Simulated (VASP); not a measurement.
Re: single point with LDA

Re:

```
CELL_PARAMETERS angstrom
4.31871 0.00000 0.00000
-2.15935 3.74011 0.00000
0.00000 0.00000 2.70381
ATOMIC_POSITIONS crystal
Re 0.00000 0.00000 0.00000
Re 0.33333 0.66667 0.50000
Re 0.66667 0.33333 0.50000
```

This isn't the form of Re at room conditions, which is hcp.

- Program: VASP 6.6.1
- Task: single point
- Functional: LDA
- Potentials or basis: VASP PAW LDA potentials, release 64 (Re)
- Cutoff: 520 eV
- k mesh: 10 × 10 × 13
- Occupations: fermi-dirac, width 0.1 eV
- Spin: no spin polarisation
- Dipole correction: no
- Further INCAR settings: ALGO = Normal; EDIFF = 1e-06; NBANDS = 18

The pressure is 1.1 GPa and the band gap on the k mesh is zero (an odd number of electrons rules out a gap without spin polarisation).

Stress tensor (GPa, compression positive):
```
0.85 0.00 0.00
0.00 0.85 0.00
0.00 0.00 1.60
```

Levels at points of the mesh, in eV from the Fermi level:
```tsv
k point	band 9	band 10	band 11	band 12	band 13	band 14
(0.00, 0.00, 0.00)	-0.87	-0.87	-0.01	-0.01	0.05	0.05
(0.50, 0.00, 0.00)	-1.57	0.30	0.33	1.17	2.12	3.13
```

Run time: 56 s on 1 thread of Intel Xeon 8481C, with other jobs on the host, peak memory 0.19 GiB.

Caveat: spin-orbit coupling is left out, which moves the levels of the heavy elements.
